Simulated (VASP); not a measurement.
Runs of VASP 6.6.1 on CdTe. The structure is that of space group F-43m (No. 216), or close to it. The cells are those of the table. 

```csv
cell,gap on the mesh (eV),pressure (GPa),largest force (eV/Å)
"a = 4.533 Å, angles 60.0°, 2 atoms",(b),4.4,-
"a = 4.533, b = 4.533, c = 4.487 Å, angles 60.3, 60.3, 60.7°, 2 atoms",0.84,4.4,0.16
"a = 4.533, b = 4.533, c = 4.578 Å, angles 59.7, 59.7, 59.3°, 2 atoms",0.84,4.4,0.16
"a = 4.533, b = 4.533, c = 4.555 Å, angles 59.8, 59.8, 59.7°, 2 atoms",0.85,4.4,0.08
"a = 4.533, b = 4.533, c = 4.601 Å, angles 59.5, 59.5, 59.0°, 2 atoms",(a),4.5,0.24
```

Alike in all rows: task single point; level PBE; potentials or basis VASP PAW PBE potentials, release 64 (Cd, Te); no spin polarisation; k mesh 6 × 6 × 6; cutoff (eV) 520; smearing gaussian 0.05 eV.

Estimate the missing entries.

(a) 0.82; (b) 0.87.

Caveats: spin-orbit coupling is left out, which moves the levels of the heavy elements.

A k mesh can miss the band edges, and the runs leave out spin-orbit coupling on Cd, Te.

Time and hardware: 5 timed runs behind this (PBE single point; inputs of 2 atoms) took 19 to 58 s of wall time each (median 50 s), on one MPI rank of Intel Xeon Platinum 8375C (Ice Lake). Launch command: `mpirun -np 1 vasp_std > vasp.out`. The hosts were shared with other jobs, which can slow a run.
